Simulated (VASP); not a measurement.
Write the native input for VASP 6.6.1 that does the following.

| Property | Result |
| --- | --- |
| Task | single point |
| Functional | PBE |
| Dispersion | D3(BJ) |
| Potentials or basis | VASP PAW PBE potentials, release 64 (Mo_sv, N) |
| Cutoff | 520 eV |
| k mesh | 12 × 12 × 1 |
| Occupations | gaussian, width 0.1 eV |
| Spin | no spin polarisation |
| Dipole correction | yes |
| Further INCAR settings | ALGO = Normal; EDIFF = 1e-06; NBANDS = 42; NELMDL = -8 |

The structure of Mo2N lies in POSCAR:

```
Mo2N
1.0
    2.7716718096      0.0000000000      0.0000000000
   -1.3858359048      2.4003381981      0.0000000000
    0.0000000000      0.0000000000     23.1417472120
Mo N
4 2
Direct
    0.3333333333      0.6666666667      0.3163492168
    0.6666666667      0.3333333333      0.1944537704
    0.1666666667      1.6666666667      0.6110924591
    0.5000000000      1.3333333333      0.4891970128
    0.0000000000      0.0000000000      0.2554014936
   -0.1666666667      1.0000000000      0.5501447359
```

This cell differs from its parent crystal: layers slid over each other.

One way to write it, as run:

INCAR

```
PREC = Accurate
ENCUT = 520
EDIFF = 1E-6
ISMEAR = 0
SIGMA = 0.1
LREAL = F
LASPH = T
NELM = 120
ALGO = Normal
ISIF = 2
LWAVE = F
LCHARG = F
LDIPOL = T
IDIPOL = 3
DIPOL = 0.5 0.5 0.403
GGA = PE
IVDW = 12
NBANDS = 42
GGA_COMPAT = F
NELMDL = -8
```

KPOINTS

```
Automatic mesh
0
Gamma
  12 12 1
```

Potentials or basis: VASP PAW PBE potentials, release 64 (Mo_sv, N).

Command:

```sh
$ cat potpaw_PBE.64/Mo_sv/POTCAR potpaw_PBE.64/N/POTCAR > POTCAR
$ mpirun -np 1 vasp_std > vasp.out
```

It gave:

The largest force is 0.922 eV/Å and the band gap on the k mesh is zero (bands 33 and 34 overlap by 1.62 eV). The dispersion energy per atom is -0.390 eV.

Caveat: the cell differs from its parent crystal (layers slid over each other).

It took 18 min on 1 thread of Oxide Virtual Turin-like Processor, with other jobs on the host, peak memory 0.52 GiB.
